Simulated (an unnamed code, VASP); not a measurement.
# TiAl3: VASP beside the unnamed code

```
CELL_PARAMETERS angstrom
-1.90777 1.90777 4.27700
1.90777 -1.90777 4.27700
1.90777 1.90777 -4.27700
ATOMIC_POSITIONS crystal
Ti 0.00000 0.00000 0.00000
Al 0.51461 0.51461 0.00000
Al 0.75000 0.25000 0.50000
Al 0.25000 0.75000 0.50000
```

Alike in both runs: task single point; functional PBEsol; k mesh 18 × 18 × 18; occupations gaussian, width 0.15 eV; no spin polarisation.

|  | VASP | unnamed code |
| --- | --- | --- |
| version | VASP 6.6.1 | unnamed code |
| potentials or method | VASP PAW PBE potentials, release 64 (Ti_sv, Al) | scalar-relativistic, plane waves, PAW |
| plane-wave cutoff (eV) | 520 | 420 |
| valence electrons in the cell | 21 | 21 |

|  | VASP | unnamed code | unnamed code less VASP |
| --- | --- | --- | --- |
| gap on the k mesh at the Fermi level (eV) | none | none | - |
| pressure (GPa) | 0.3 | 0.3 | -0.09 |
| rms of the force components (eV/Å) | 0.193 | 0.192 | -0.0010 |

VASP's potentials were made for PBE, not for PBEsol. Atom by atom the forces differ by 0.001 eV/Å (rms over components). A gap of «none» marks a metal or a gap that the smearing closes.

Cost of the runs:

|  | VASP | unnamed code |
| --- | --- | --- |
| wall time | not given | 25 s |
| run on | 1 core | 1 thread |
| processor | Intel Xeon 8259CL | Intel Xeon 6975P-C (Granite Rapids) |
| launch command | `mpirun -np 1 vasp_std > vasp.out` | `dft run input.yaml --threads 1 --pin off --max-ram 2560MiB --backend cpu --events-out ev --progress --plain --runs-dir out` |

Each run was timed once on a host shared with other jobs, which can slow it. A time includes anything else that the run computed. The unnamed code was a development build.
